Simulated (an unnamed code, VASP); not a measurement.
# Ba2Ir: VASP beside the unnamed code

```
Ba Ir
1.0
     0.00000    4.56075    4.56075
     4.56075    0.00000    4.56075
     4.56075    4.56075    0.00000
Ba Ir
4 2
Direct
  0.62500 0.62500 0.62500
  0.12500 0.62500 0.62500
  0.62500 0.62500 0.12500
  0.62500 0.12500 0.62500
  0.00000 0.00000 0.00000
  0.25000 0.25000 0.25000
```

Alike in both runs: functional PBE; k mesh 8 × 8 × 8; occupations gaussian, width 0.1 eV; no spin polarisation.

The unnamed code relaxed the structure, and its values are those at the end. VASP's run is a single point on that final structure, the one shown.

|  | VASP | unnamed code |
| --- | --- | --- |
| version | VASP 6.6.1 | unnamed code |
| potentials or method | VASP PAW PBE potentials, release 64 (Ba_sv, Ir) | scalar-relativistic, plane waves, PAW |
| plane-wave cutoff (eV) | 520 | 420 |
| valence electrons in the cell | 58 | 74 |

The unnamed code gave:

```
gap on the k mesh at the Fermi level (eV) : none
pressure (GPa)                            : 0.0
```

Q: Which values does VASP return?

A: gap on the k mesh at the Fermi level (eV): none; pressure (GPa): 1.7.

A gap of «none» marks a metal or a gap that the smearing closes. VASP's potentials hold 58 valence electrons a cell and the unnamed code's 74, so a difference there can come from the potentials and not from the codes.

Spin-orbit coupling is off throughout.

How long it took:

|  | VASP | unnamed code |
| --- | --- | --- |
| wall time | not given | 64 s |
| run on | 1 core | 1 thread |
| processor | Intel Xeon 6975P-C (Granite Rapids) | Arm Neoverse V2 |
| launch command | `mpirun -np 1 vasp_std > vasp.out` | `dft run input.yaml --threads 1 --pin off --max-ram 2560MiB --backend cpu --events-out ev --progress --plain --runs-dir out` |

Each time is that of a single run on a host shared with other jobs, which can slow it. The unnamed code's time covers its whole relaxation, of 4 steps. The unnamed code was a development build.
